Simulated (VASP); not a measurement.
# Cd4Se3N2 (C2/m) in VASP: single point with r2SCAN

Aim: the single point of Cd4Se3N2 with r2SCAN.

All numbers are computed with VASP 6.6.1; they aren't measurements. Logs are shortened: lines on timing, memory, paths and dates and some standing lists are left out, and cuts for length are marked.

### 1 The cell of the first run

It takes space group C2/m (No. 12, monoclinic). Conventional cell: a = 13.123 Å, b = 3.898 Å, c = 10.065 Å, α = 90.00°, β = 129.49°, γ = 90.00°. N (site symmetry m) has 4 Cd at 2.18 to 2.37 Å within 2.9 Å. Cd (site symmetry m) has 1 N at 2.18 Å and 4 Se at 2.78 to 2.84 Å within 2.9 Å. Within 3.0 Å of Cd (site symmetry m) lie 3 N at 2.27 to 2.37 Å and 3 Se at 2.91 to 2.95 Å. Within 3.7 Å of Se (site symmetry m) lie 5 Cd at 2.78 to 3.04 Å and 1 N at 3.48 Å. Within 3.7 Å of Se (site symmetry 2/m) lie 6 Cd at 2.84 to 2.91 Å and 4 N at 3.43 Å.

### 2 Single point, r2SCAN

POSCAR reads:

```
Cd4Se3N2
1.0
    0.0000000000      3.8985000000      0.0000000000
    6.5612520000     -1.9492500000      0.0000000000
    0.1603620000      1.9492500000     -7.7678580000
N Cd Se
2 4 3
Direct
    0.2874000000      0.9347000000      0.3599000000
    0.7126000000      0.0653000000      0.6401000000
    0.2943000000      0.7303200000      0.1417200000
    0.7057000000      0.2696800000      0.8582800000
    0.1069200000      0.8606400000      0.6468000000
    0.8930800000      0.1393600000      0.3532000000
    0.3890000000      0.5587000000      0.7807000000
    0.6110000000      0.4413000000      0.2193000000
    0.0000000000      0.0000000000      0.0000000000
```

INCAR.step1 reads:

```
SYSTEM = Cd4Se3N2
PREC = Accurate
ENCUT = 520
ISMEAR = -1
SIGMA = 0.1
LREAL = .FALSE.
LASPH = .TRUE.
NELM = 100
NBANDS = 48
NELECT = 77.0
GGA = PE
ALGO = Normal
EDIFF = 1E-4
LWAVE = .TRUE.
LCHARG = .FALSE.
```

INCAR.step2 reads:

```
SYSTEM = Cd4Se3N2
PREC = Accurate
ENCUT = 520
EDIFF = 1E-6
ISMEAR = -1
SIGMA = 0.1
LREAL = .FALSE.
LASPH = .TRUE.
NELM = 100
ALGO = Normal
ISIF = 2
LWAVE = .FALSE.
LCHARG = .TRUE.
METAGGA = R2SCAN
LMIXTAU = .TRUE.
LELF = .TRUE.
LVHAR = .TRUE.
NBANDS = 48
NELECT = 77.0
ISTART = 1
```

KPOINTS reads:

```
regular mesh
0
G
  5 5 5
  0 0 0
```

Potentials or basis: VASP PAW PBE potentials, release 64 (N, Cd, Se).

The run is started by

```
cat potpaw_PBE.64/N/POTCAR potpaw_PBE.64/Cd/POTCAR potpaw_PBE.64/Se/POTCAR > POTCAR
cp INCAR.step1 INCAR
mpirun -np 1 vasp_std > vasp.out
cp INCAR.step2 INCAR
mpirun -np 1 vasp_std > vasp.out
```

OUTCAR:

```text
SYSTEM = Cd4Se3N2
   PREC = Accurate
   ENCUT = 520
   EDIFF = 1E-6
   ISMEAR = -1
   LREAL = .FALSE.
   LASPH = .TRUE.
   NELM = 100
   ISIF = 2
   METAGGA = R2SCAN
   NELECT = 77.0
   ISTART = 1

 ion  position               nearest neighbor table
   1  0.287  0.935  0.360-   3 2.18   5 2.27   6 2.37   6 2.37
   2  0.713  0.065  0.640-   4 2.18   6 2.27   5 2.37   5 2.37
   3  0.294  0.730  0.142-   1 2.18   8 2.78   8 2.78   9 2.84   9 2.84   7 3.04   6 3.73   6 3.73

   4  0.706  0.270  0.858-   2 2.18   7 2.78   7 2.78   9 2.84   9 2.84   8 3.04   5 3.73   5 3.73

   5  0.107  0.861  0.647-   1 2.27   2 2.37   2 2.37   9 2.91   7 2.95   7 2.95   6 3.49   6 3.49
                             4 3.73   4 3.73
   6  0.893  0.139  0.353-   2 2.27   1 2.37   1 2.37   9 2.91   8 2.95   8 2.95   5 3.49   5 3.49
                             3 3.73   3 3.73
   7  0.389  0.559  0.781-   4 2.78   4 2.78   5 2.95   5 2.95   3 3.04
   8  0.611  0.441  0.219-   3 2.78   3 2.78   6 2.95   6 2.95   4 3.04
   9  0.000  0.000  0.000-   4 2.84   3 2.84   4 2.84   3 2.84   6 2.91   5 2.91

  LATTYP: Found a base centered monoclinic cell.
 ALAT       =    13.1225040000
 B/A-ratio  =     0.2970850685
 C/A-ratio  =     0.7670286927
 COS(beta)  =    -0.6359339925

  Lattice vectors:

 A1 = (   6.5612520000,   1.9492500000,   0.0000000000)
 A2 = (   6.5612520000,  -1.9492500000,   0.0000000000)
 A3 = (  -6.4008900000,   0.0000000000,  -7.7678580000)

Analysis of symmetry for initial positions (statically):
=====================================================================
 Subroutine PRICEL returns:
 Original cell was already a primitive cell.

 Routine SETGRP: Setting up the symmetry group for a
 base centered monoclinic supercell.

 Subroutine GETGRP returns: Found  4 space group operations
 (whereof  4 operations were pure point group operations)
 out of a pool of  4 trial point group operations.

The static configuration has the point symmetry C_2h.

Analysis of symmetry for dynamics (positions and initial velocities):
=====================================================================
 Subroutine PRICEL returns:
 Original cell was already a primitive cell.

 Routine SETGRP: Setting up the symmetry group for a
 base centered monoclinic supercell.

 Subroutine GETGRP returns: Found  4 space group operations
 (whereof  4 operations were pure point group operations)
 out of a pool of  4 trial point group operations.

[... 120 lines left out ...]
   ISIF   =      2    stress and relaxation
   ISYM   =      2    0-nonsym 1-usesym 2-fastsym
   POTIM  = 0.5000    time-step for ionic-motion
   TEBEG  =    0.0;   TEEND  =   0.0 temperature during run
   PSTRESS=    0.0 pullay stress
   NELECT =      77.0000    total number of electrons
   NUPDOWN=      -1.0000    fix difference up-down
   EMIN   =  10.00;   EMAX   =-10.00  energy-range for DOS
   EFERMI =   0.00;   METHOD = LEGACY
   ISMEAR =    -1;   SIGMA  =   0.10  broadening in eV -4-tet -1-fermi 0-gaus
   EFERMI_NEDOS =   21; number of points for ismear=-14 and -15
   IALGO  =     38    algorithm
   IMIX   =      4    mixing-type and parameters
     AMIX     =   0.40;   BMIX     =  1.00
     AMIX_MAG =   1.60;   BMIX_MAG =  1.00
  volume/ion in A,a.u.               =      22.08       148.98
  Fermi-wavevector in a.u.,A,eV,Ry     =   1.193557  2.255496 19.382570  1.424579
  Thomas-Fermi vector in A             =   2.329569
   LORBIT       =      0    0 simple, 1 ext, 2 COOP (PROOUT), +10 PAW based schemes
   METAGGA = R2SCAN    functional components
   LHFCALC =     F    Hartree Fock is set to
   AEXX    =    0.0000 exact exchange contribution
   IVDW    =     0    specifies the selected vdW correction
   LEPSILON=     F    determine dielectric tensor
   LRPA    =     F    only Hartree local field effects (RPA)
 non-spin polarized calculation
  energy-cutoff  :      520.00
  volume of cell :      198.69
 maximum number of plane-waves:      5371
 NGX is ok and might be reduce to    30

 number of electron      76.9999999 magnetization

 Free energy of the ion-electron system (eV)
  ---------------------------------------------------
  ext. energy  EPLUGINS =         0.00000000
  ---------------------------------------------------
  free energy    TOTEN  =      -137.05249940 eV

  energy without entropy =     -136.79965481  energy(sigma->0) =     -136.92607710

 E-fermi :   1.3231     XC(G=0): -10.2803

 val. band max:        1.3197360639   @ k =  -0.2000   0.4000  -0.0000
 cond. band min:       1.3286196641   @ k =   0.0000  -0.2000   0.2000
 fundamental gap:      0.0088836002
 Fermi energy:         1.3230511939

 k-point     1 :       0.0000    0.0000    0.0000
  band No.  band energies     occupation
      1     -12.8963      2.00000
      2     -12.2666      2.00000
      3     -11.8730      2.00000
      4     -11.2299      2.00000
      5     -11.1675      2.00000
      6      -7.1213      2.00000
[... 1213 lines left out ...]
     47       8.1734      0.00000
     48       8.5573      0.00000

 [... further k-points ...]

------------------------ aborting loop because EDIFF is reached ----------------------------------------

  FORCE on cell =-STRESS in cart. coord.  units (eV):
  Direction    XX          YY          ZZ          XY          YZ          ZX
  --------------------------------------------------------------------------------------
  -------------------------------------------------------------------------------------
  Total        5.1452718      3.2904728      1.7685752      0.0000000      0.0000000      0.0419648
  in kB       41.4890382     26.5328166     14.2609543      0.0000000      0.0000000      0.3383843
  external PRESSURE =      27.4276030 kB  Pullay stress =       0.0000000 kB

 VOLUME and BASIS-vectors are now :
 -----------------------------------------------------------------------------
  energy-cutoff  :      520.00
  volume of cell :      198.69
      direct lattice vectors                 reciprocal lattice vectors
     0.000000000  3.898500000  0.000000000     0.076204968  0.256508914  0.065941007
     6.561252000 -1.949250000  0.000000000     0.152409936  0.000000000  0.003146397
     0.160362000  1.949250000 -7.767858000     0.000000000  0.000000000 -0.128735618

 POSITION                                       TOTAL-FORCE (eV/Angst)
 -----------------------------------------------------------------------------------
      6.19052      0.00000     -2.79565         0.431647     -0.000000     -0.402237
      0.53110      3.89850     -4.97221        -0.431647      0.000000      0.402237
      4.81454      0.00000     -1.10086        -0.379827     -0.000000      0.300179
      1.90707      3.89850     -6.66700         0.379827     -0.000000     -0.300179
      5.75060      0.00000     -5.02425         0.415340     -0.000000      0.086718
      0.97102      3.89850     -2.74361        -0.415340      0.000000     -0.086718
      3.79097      1.94925     -6.06437         0.242136     -0.000000     -0.042778
      2.93065      1.94925     -1.70349        -0.242136     -0.000000      0.042778
      0.00000      0.00000      0.00000        -0.000000     -0.000000      0.000000
 -----------------------------------------------------------------------------------
    total drift:                               -0.000000     -0.000000      0.000000

  FREE ENERGIE OF THE ION-ELECTRON SYSTEM (eV)
  ---------------------------------------------------
  free  energy   TOTEN  =      -137.0524993962 eV

  energy  without entropy=     -136.7996548131  energy(sigma->0) =     -136.92607710
```

It took 32 min on 1 thread of AMD EPYC (Zen 3), shared host; peak memory 0.51 GiB.

Results:

```yaml
Free_energy: -137.0525 eV
Largest_force: 0.590 eV/Å
```

Forces on the atoms (eV/Å):
```
N    0.432  0.000 -0.402
N   -0.432  0.000  0.402
Cd  -0.380  0.000  0.300
Cd   0.380  0.000 -0.300
Cd   0.415  0.000  0.087
Cd  -0.415  0.000 -0.087
Se   0.242  0.000 -0.043
Se  -0.242  0.000  0.043
Se   0.000  0.000  0.000
```

Caveat: the cell carries a net charge on a neutralising background, which shifts energy and pressure; the cell is charged against a uniform background, so pressure and absolute levels hang on convention; the PAW data sets were made with another functional, which shifts forces and pressure a little; an odd number of electrons without spin polarisation forces a metal; a magnetic or distorted state may lie lower.
